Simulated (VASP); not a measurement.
Write the native input for VASP 6.6.1 that does the following.

* Task: single point
* Functional: PBE
* Potentials or basis: VASP PAW PBE potentials, release 64 (Sc_sv, Al, N_h)
* Cutoff: 1330 eV
* k mesh: 8 × 8 × 8
* Occupations: gaussian, width 0.01 eV
* Spin: no spin polarisation
* Dipole correction: no
* Further INCAR settings: ALGO = Normal; EDIFF = 1e-06; NBANDS = 20

The structure of ScAlN2 lies in POSCAR:

```
ScAlN2
1.0
    1.5122599954      0.8731037154      4.8859818691
   -1.5122599954      0.8731037154      4.8859818691
    0.0000000000     -1.7462074309      4.8859818690
Sc Al N
1 1 2
Direct
    1.0000000000      0.0000000000      0.0000000000
    0.5000000000      0.5000000000      0.5000000000
    0.2435541991      0.2435541991      0.2435541991
    0.7564458009      0.7564458009      0.7564458009
```

The input as run:

INCAR

```
SYSTEM = ScAlN2
PREC = Accurate
ENCUT = 1330
EDIFF = 1E-6
ISMEAR = 0
SIGMA = 0.01
LREAL = .FALSE.
LASPH = .TRUE.
NELM = 120
ALGO = Normal
ISIF = 2
LWAVE = .FALSE.
LCHARG = .FALSE.
GGA = PE
NBANDS = 20
GGA_COMPAT = .FALSE.
```

KPOINTS

```
Automatic mesh
0
G
  8 8 8
  0 0 0
```

Potentials or basis: VASP PAW PBE potentials, release 64 (Sc_sv, Al, N_h).

Launch:

```console
$ cat potpaw_PBE.64/Sc_sv/POTCAR potpaw_PBE.64/Al/POTCAR potpaw_PBE.64/N_h/POTCAR > POTCAR
$ mpirun -np 1 vasp_std > vasp.out
```

Results of the run:

```json
{
  "Pressure": "7.8 GPa",
  "Largest force": "0.135 eV/Å",
  "Band gap on the k mesh": "0.73 eV (least direct gap 2.59 eV)"
}
```

Caveat: the cell stands under pressure; semilocal functionals underestimate gaps, and a narrow one can read as zero.

It took 16 min on 1 thread of Intel(R) Xeon(R) 6975P-C (Granite Rapids), on a shared host, peak memory 0.7 GiB.
